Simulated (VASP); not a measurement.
Write the native input for VASP 6.6.1 that does the following.

```
Task                   : relaxation of the atoms
Functional             : PBE
Potentials or basis    : VASP PAW PBE potentials, release 64 (C, H)
Cutoff                 : 520 eV
k mesh                 : 1 × 1 × 1
Occupations            : gaussian, width 0.01 eV
Spin                   : no spin polarisation
Dipole correction      : no
Further INCAR settings : ALGO = Normal; EDIFF = 1e-06; IBRION = 2; EDIFFG = -0.005; NSW = 80
```

The structure of CH4 lies in POSCAR:

```
H4C
1.0
   12.0000000000      0.0000000000      0.0000000000
    0.0000000000     12.0000000000      0.0000000000
    0.0000000000      0.0000000000     12.0000000000
C H
1 4
Direct
    0.4985081112      0.4975892635      0.4960071125
    0.4432397683      0.4551462926      0.4374577421
    0.5567602317      0.4374821646      0.5317541602
    0.4490943326      0.5352107621      0.5625422579
    0.5449381129      0.5625178354      0.4522742890
```

The input as run:

INCAR

```
ALGO = Normal
EDIFF = 1E-6
EDIFFG = -0.005
ENCUT = 520
GGA = PE
IBRION = 2
ISIF = 2
ISMEAR = 0
LASPH = T
LCHARG = F
LREAL = F
LWAVE = F
NELM = 100
NSW = 80
PREC = Accurate
SIGMA = 0.01
```

KPOINTS

```
k-points
0
Gamma
  1 1 1
```

Potentials or basis: VASP PAW PBE potentials, release 64 (C, H).

Launch:

```bash
$ cat potpaw_PBE.64/C/POTCAR potpaw_PBE.64/H/POTCAR > POTCAR
$ mpirun -np 1 vasp_gam > vasp.out
```

Results of the run:

- Energy gained by relaxing: 0.2 meV/atom
- Ionic steps: 3
- Largest force after relaxing: 0.004 eV/Å
- Gap between the frontier levels: 8.87 eV

Run time: 3.3 min on 1 thread of Intel(R) Xeon(R) Platinum 8259CL CPU @ 2.50GHz (Skylake/Cascade Lake), with other jobs on the host, peak memory 1.4 GiB.
